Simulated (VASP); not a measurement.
# Ir2O3 (Pn-3m) in VASP: relaxation of cell and atoms with PBE

Aim: the relaxation of cell and atoms of Ir2O3 with PBE.

Program: VASP 6.6.1. These are calculated values, not measurements. Logs are shortened: lines on timing, memory, paths and dates and some standing lists are left out, and cuts for length are marked.

### Step 1. The cell of the first run

It takes space group Pn-3m (No. 224, cubic). Conventional cell: a = 4.805 Å, b = 4.805 Å, c = 4.805 Å, α = 90.00°, β = 90.00°, γ = 90.00°. Within 2.8 Å of Ir (site symmetry -3m) lie 6 O at 2.08 Å. Within 2.8 Å of O (site symmetry -42m) lie 4 Ir at 2.08 Å and 4 O at 2.40 Å.

The cell was built from a structure type or drawn by symmetry, and may not be a known phase.

### Step 2. Relaxation of cell and atoms, PBE

Input file INCAR:

```
ALGO = Normal
EDIFF = 1E-6
EDIFFG = -0.01
ENCUT = 600
GGA = PE
IBRION = 2
ISIF = 3
ISMEAR = 0
LASPH = T
LCHARG = F
LREAL = F
LWAVE = F
NELM = 60
NSW = 100
PREC = Accurate
SIGMA = 0.01
```

Input file KPOINTS:

```
k-points
0
Gamma
  8 8 8
```

Input file POSCAR:

```
Ir2O3
1.0
    4.8045448411      0.0000000000      0.0000000000
    0.0000000000      4.8045448411      0.0000000000
    0.0000000000      0.0000000000      4.8045448411
Ir O
4 6
Direct
    0.2500000000      0.2500000000      0.2500000000
    0.2500000000      0.7500000000      0.7500000000
    0.7500000000      0.7500000000      0.2500000000
    0.7500000000      0.2500000000      0.7500000000
    0.5000000000      0.0000000000      0.0000000000
    0.5000000000      0.0000000000      0.5000000000
    0.0000000000      0.5000000000      0.0000000000
    0.5000000000      0.5000000000      0.0000000000
    0.0000000000      0.5000000000      0.5000000000
    0.0000000000      0.0000000000      0.5000000000
```

Potentials or basis: VASP PAW PBE potentials, release 64 (Ir, O).

Started as:

```console
$ cat potpaw_PBE.64/Ir/POTCAR potpaw_PBE.64/O/POTCAR > POTCAR
$ mpirun -np 1 vasp_std > vasp.out
```

OUTCAR:

```text
EDIFF = 1E-6
   EDIFFG = -0.01
   ENCUT = 600
   GGA = PE
   IBRION = 2
   ISIF = 3
   ISMEAR = 0
   LASPH = T
   LREAL = F
   NELM = 60
   NSW = 100
   PREC = Accurate

 ion  position               nearest neighbor table
   1  0.250  0.250  0.250-   5 2.08   6 2.08   7 2.08   8 2.08   9 2.08  10 2.08   2 3.40   3 3.40
                             4 3.40   2 3.40   4 3.40   2 3.40   3 3.40   2 3.40   3 3.40   4 3.40
   2  0.250  0.750  0.750-   5 2.08   6 2.08   7 2.08   8 2.08   9 2.08  10 2.08   1 3.40   3 3.40
                             4 3.40   1 3.40   3 3.40   1 3.40   4 3.40   1 3.40   3 3.40   4 3.40
   3  0.750  0.750  0.250-   5 2.08   6 2.08   7 2.08   8 2.08   9 2.08  10 2.08   1 3.40   2 3.40
                             4 3.40   2 3.40   4 3.40   1 3.40   4 3.40   4 3.40   1 3.40   2 3.40
   4  0.750  0.250  0.750-   5 2.08   6 2.08   7 2.08   8 2.08   9 2.08  10 2.08   1 3.40   2 3.40
                             3 3.40   1 3.40   3 3.40   2 3.40   3 3.40   3 3.40   1 3.40   2 3.40
   5  0.500  0.000  0.000-   1 2.08   2 2.08   3 2.08   4 2.08
   6  0.500  0.000  0.500-   1 2.08   2 2.08   3 2.08   4 2.08
   7  0.000  0.500  0.000-   1 2.08   2 2.08   3 2.08   4 2.08
   8  0.500  0.500  0.000-   1 2.08   2 2.08   3 2.08   4 2.08
   9  0.000  0.500  0.500-   1 2.08   2 2.08   3 2.08   4 2.08
  10  0.000  0.000  0.500-   1 2.08   2 2.08   3 2.08   4 2.08

  LATTYP: Found a simple cubic cell.
 ALAT       =     4.8045448411

  Lattice vectors:

 A1 = (   4.8045448411,   0.0000000000,   0.0000000000)
 A2 = (   0.0000000000,   4.8045448411,   0.0000000000)
 A3 = (   0.0000000000,   0.0000000000,   4.8045448411)

Analysis of symmetry for initial positions (statically):
=====================================================================
 Subroutine PRICEL returns:
 Original cell was already a primitive cell.

 Routine SETGRP: Setting up the symmetry group for a
 simple cubic supercell.

 Subroutine GETGRP returns: Found 48 space group operations
 (whereof 24 operations were pure point group operations)
 out of a pool of 48 trial point group operations.

The static configuration has the point symmetry T_d .
 The point group associated with its full space group is O_h .

Analysis of symmetry for dynamics (positions and initial velocities):
=====================================================================
 Subroutine PRICEL returns:
 Original cell was already a primitive cell.

 Routine SETGRP: Setting up the symmetry group for a
 simple cubic supercell.

 Subroutine GETGRP returns: Found 48 space group operations
 (whereof 24 operations were pure point group operations)
 out of a pool of 48 trial point group operations.

The dynamic configuration has the point symmetry T_d .
 The point group associated with its full space group is O_h .

 Subroutine INISYM returns: Found 48 space group operations
 (whereof 24 operations are pure point group operations),
 and found     1 'primitive' translations

----------------------------------------------------------------------------------------

                                     Primitive cell

  volume of cell :     110.9064

  direct lattice vectors                    reciprocal lattice vectors
     4.804544841  0.000000000  0.000000000     0.208136261  0.000000000  0.000000000
     0.000000000  4.804544841  0.000000000     0.000000000  0.208136261  0.000000000
     0.000000000  0.000000000  4.804544841     0.000000000  0.000000000  0.208136261

  length of vectors
     4.804544841  4.804544841  4.804544841     0.208136261  0.208136261  0.208136261

  position of ions in fractional coordinates (direct lattice)
     0.250000000  0.250000000  0.250000000
     0.250000000  0.750000000  0.750000000
     0.750000000  0.750000000  0.250000000
     0.750000000  0.250000000  0.750000000
     0.500000000  0.000000000  0.000000000
     0.500000000  0.000000000  0.500000000
     0.000000000  0.500000000  0.000000000
     0.500000000  0.500000000  0.000000000
     0.000000000  0.500000000  0.500000000
     0.000000000  0.000000000  0.500000000

  ion indices of the primitive-cell ions
   primitive index   ion index
                 1           1
                 2           2
                 3           3
                 4           4
                 5           5
                 6           6
                 7           7
                 8           8
                 9           9
                10          10

----------------------------------------------------------------------------------------

 KPOINTS: k-points

Automatic generation of k-mesh.
 Grid dimensions read from file:
 generate k-points for:    8    8    8

 Generating k-lattice:

  Cartesian coordinates                     Fractional coordinates (reciprocal lattice)
     0.026017033  0.000000000  0.000000000     0.125000000  0.000000000  0.000000000
     0.000000000  0.026017033  0.000000000     0.000000000  0.125000000  0.000000000
     0.000000000  0.000000000  0.026017033     0.000000000  0.000000000  0.125000000

  Length of vectors
     0.026017033  0.026017033  0.026017033

  Shift w.r.t. Gamma in fractional coordinates (k-lattice)
     0.000000000  0.000000000  0.000000000

 Subroutine IBZKPT returns following result:
 ===========================================

 Found     35 irreducible k-points:

 Following reciprocal coordinates:
            Coordinates               Weight
  0.000000  0.000000  0.000000      1.000000
  0.125000  0.000000  0.000000      6.000000
  0.250000  0.000000  0.000000      6.000000
  0.375000  0.000000  0.000000      6.000000
  0.500000  0.000000  0.000000      3.000000
  0.125000  0.125000  0.000000     12.000000
[... 16 lines left out ...]
  0.375000  0.375000  0.125000     24.000000
  0.500000  0.375000  0.125000     24.000000
 [... further k-points ...]
   k-points           NKPTS =     35   k-points in BZ     NKDIM =     35   number of bands    NBANDS=     43
   number of dos      NEDOS =    301   number of ions     NIONS =     10
   total plane-waves  NPLWV =  64000
   dimension x,y,z NGX =    40 NGY =   40 NGZ =   40
   dimension x,y,z NGXF=    80 NGYF=   80 NGZF=   80
   ions per type =               4   6
   NGX,Y,Z   is equivalent  to a cutoff of  13.84, 13.84, 13.84 a.u.
   NGXF,Y,Z  is equivalent  to a cutoff of  27.68, 27.68, 27.68 a.u.
 SYSTEM =  unknown system
   PREC   = accura    normal or accurate (medium, high low for compatibility)
   ISTART =      0    job   : 0-new  1-cont  2-samecut
   ICHARG =      2    charge: 1-file 2-atom 10-const
   ISPIN  =      1    spin polarized calculation?
   LNONCOLLINEAR =      F non collinear calculations
   LSORBIT =      F    spin-orbit coupling
   LASPH  =      T    aspherical Exc in radial PAW
   ENCUT  =  600.0 eV  44.10 Ry    6.64 a.u.   9.60  9.60  9.60*2*pi/ulx,y,z
   NELM   =     60;   NELMIN=  2; NELMDL= -5     # of ELM steps
   EDIFF  = 0.1E-05   stopping-criterion for ELM
   LREAL  =      F    real-space projection
   EDIFFG = -.1E-01   stopping-criterion for IOM
   NSW    =    100    number of steps for IOM
   IBRION =      2    ionic relax: 0-MD 1-quasi-New 2-CG
   NFREE  =      1    steps in history (QN), initial steepest desc. (CG)
   ISIF   =      3    stress and relaxation
   ISYM   =      2    0-nonsym 1-usesym 2-fastsym
   POTIM  = 0.5000    time-step for ionic-motion
   TEBEG  =    0.0;   TEEND  =   0.0 temperature during run
   PSTRESS=    0.0 pullay stress
   NELECT =      72.0000    total number of electrons
   NUPDOWN=      -1.0000    fix difference up-down
   EMIN   =  10.00;   EMAX   =-10.00  energy-range for DOS
   EFERMI =   0.00;   METHOD = LEGACY
   ISMEAR =     0;   SIGMA  =   0.01  broadening in eV -4-tet -1-fermi 0-gaus
   EFERMI_NEDOS =   21; number of points for ismear=-14 and -15
   IALGO  =     38    algorithm
   IMIX   =      4    mixing-type and parameters
     AMIX     =   0.40;   BMIX     =  1.00
     AMIX_MAG =   1.60;   BMIX_MAG =  1.00
  volume/ion in A,a.u.               =      11.09        74.84
  Fermi-wavevector in a.u.,A,eV,Ry     =   1.417534  2.678750 27.339574  2.009402
  Thomas-Fermi vector in A             =   2.538754
   LORBIT       =      0    0 simple, 1 ext, 2 COOP (PROOUT), +10 PAW based schemes
   GGA     = PE    functional components
   LHFCALC =     F    Hartree Fock is set to
   AEXX    =    0.0000 exact exchange contribution
   IVDW    =     0    specifies the selected vdW correction
   LEPSILON=     F    determine dielectric tensor
   LRPA    =     F    only Hartree local field effects (RPA)
 conjugate gradient relaxation of ions
 non-spin polarized calculation
 Gauss-broadening in eV      SIGMA  =   0.01
  energy-cutoff  :      600.00
  volume of cell :      110.91
 maximum number of plane-waves:      3755
 NGX is ok and might be reduce to    40
   NGX = 19   NGY = 19   NGZ = 19

--------------------------------------- Ionic step        1  -------------------------------------------

 number of electron      72.0000009 magnetization

 Free energy of the ion-electron system (eV)
  ---------------------------------------------------
  ext. energy  EPLUGINS =         0.00000000
  ---------------------------------------------------
  free energy    TOTEN  =       -68.56262212 eV

  energy without entropy =      -68.56262212  energy(sigma->0) =      -68.56262212

------------------------ aborting loop because EDIFF is reached ----------------------------------------

  FORCE on cell =-STRESS in cart. coord.  units (eV):
  Direction    XX          YY          ZZ          XY          YZ          ZX
  --------------------------------------------------------------------------------------
  -------------------------------------------------------------------------------------
  Total        1.0625357      1.0625357      1.0625357      0.0000000     -0.0000000      0.0000000
  in kB       15.3496112     15.3496112     15.3496112      0.0000000     -0.0000000      0.0000000
  external PRESSURE =      15.3496112 kB  Pullay stress =       0.0000000 kB
[... 73 lines left out ...]
  energy  without entropy=      -68.5576521776  energy(sigma->0) =      -68.55765218

--------------------------------------- Ionic step        3  -------------------------------------------

 number of electron      72.0000001 magnetization

 Free energy of the ion-electron system (eV)
  ---------------------------------------------------
  ext. energy  EPLUGINS =         0.00000000
  ---------------------------------------------------
  free energy    TOTEN  =       -68.56571831 eV

  energy without entropy =      -68.56571831  energy(sigma->0) =      -68.56571831

 E-fermi :   6.8095     XC(G=0): -12.2649

 val. band max:        6.7523560211   @ k =   0.0000   0.0000   0.0000
 cond. band min:       6.9513975105   @ k =   0.0000   0.0000   0.0000
 fundamental gap:      0.1990414894
 Fermi energy:         6.8095471219

 k-point     1 :       0.0000    0.0000    0.0000
  band No.  band energies     occupation
      1     -15.0756      2.00000
      2     -13.4619      2.00000
      3     -13.4618      2.00000
      4     -13.1931      2.00000
      5     -13.1931      2.00000
      6     -12.0199      2.00000
[... 1093 lines left out ...]
     42       9.1172      0.00000
     43       9.5800      0.00000

 [... further k-points ...]

------------------------ aborting loop because EDIFF is reached ----------------------------------------

  FORCE on cell =-STRESS in cart. coord.  units (eV):
  Direction    XX          YY          ZZ          XY          YZ          ZX
  --------------------------------------------------------------------------------------
  -------------------------------------------------------------------------------------
  Total       -0.0015836     -0.0015836     -0.0015836      0.0000000     -0.0000000      0.0000000
  in kB       -0.0227437     -0.0227437     -0.0227437      0.0000000     -0.0000000      0.0000000
  external PRESSURE =      -0.0227437 kB  Pullay stress =       0.0000000 kB
[... 25 lines left out ...]
  FREE ENERGIE OF THE ION-ELECTRON SYSTEM (eV)
  ---------------------------------------------------
  free  energy   TOTEN  =       -68.5657183109 eV

  energy  without entropy=      -68.5657183109  energy(sigma->0) =      -68.56571831

 reached required accuracy - stopping structural energy minimisation
```

Run time: 3.1 min. Hardware: 1 thread of Intel Xeon 6975P-C (Granite Rapids), shared host; peak memory 0.35 GiB.

Results:

```
Free energy                           : -68.5657 eV
Relaxed volume                        : 11.16 Å³/atom
Relaxed cell                          : a = 4.814 Å, b = 4.814 Å, c = 4.814 Å, α = 90.00°, β = 90.00°, γ = 90.00°
Space group after relaxing (to 0.1 Å) : Pn-3m (No. 224)
Energy gained by relaxing             : 0.3 meV/atom
Ionic steps                           : 3
Pressure after relaxing               : 0.0 GPa
Band gap on the k mesh                : 0.20 eV
```

Step by step:
| step | energy change (eV) | largest force (eV/Å) | pressure (GPa) | volume (Å³) |
| --- | --- | --- | --- | --- |
| 1 | 0.0000 | 0.0000 | 1.53 | 110.91 |
| 2 | 0.0050 | 0.0000 | -2.41 | 112.62 |
| 3 | -0.0031 | 0.0000 | 0.00 | 111.56 |

Final structure:
```xyz
10
Lattice="4.8139 0.0000 0.0000 0.0000 4.8139 0.0000 0.0000 0.0000 4.8139" Properties=species:S:1:pos:R:3 pbc="T T T"
Ir    1.2035    1.2035    1.2035
Ir    1.2035    3.6105    3.6105
Ir    3.6105    3.6105    1.2035
Ir    3.6105    1.2035    3.6105
O     2.4070    0.0000    0.0000
O     2.4070    0.0000    2.4070
O     0.0000    2.4070    0.0000
O     2.4070    2.4070    0.0000
O     0.0000    2.4070    2.4070
O     0.0000    0.0000    2.4070
```

Levels at points of the mesh, in eV from the valence-band top:
```csv
k point,band 34,band 35,band 36,band 37,band 38,band 39
"(0.00, 0.00, 0.00)",0.00,0.00,0.00,0.20,0.20,2.04
"(0.50, 0.00, 0.00)",-0.79,-0.16,-0.16,0.81,0.81,1.98
"(0.50, 0.50, 0.00)",-0.65,-0.48,-0.48,1.38,1.38,1.62
"(0.50, 0.50, 0.50)",-0.35,-0.35,-0.35,0.28,0.28,0.28
```

Caveat: spin-orbit coupling is left out, which moves the levels of the heavy elements.
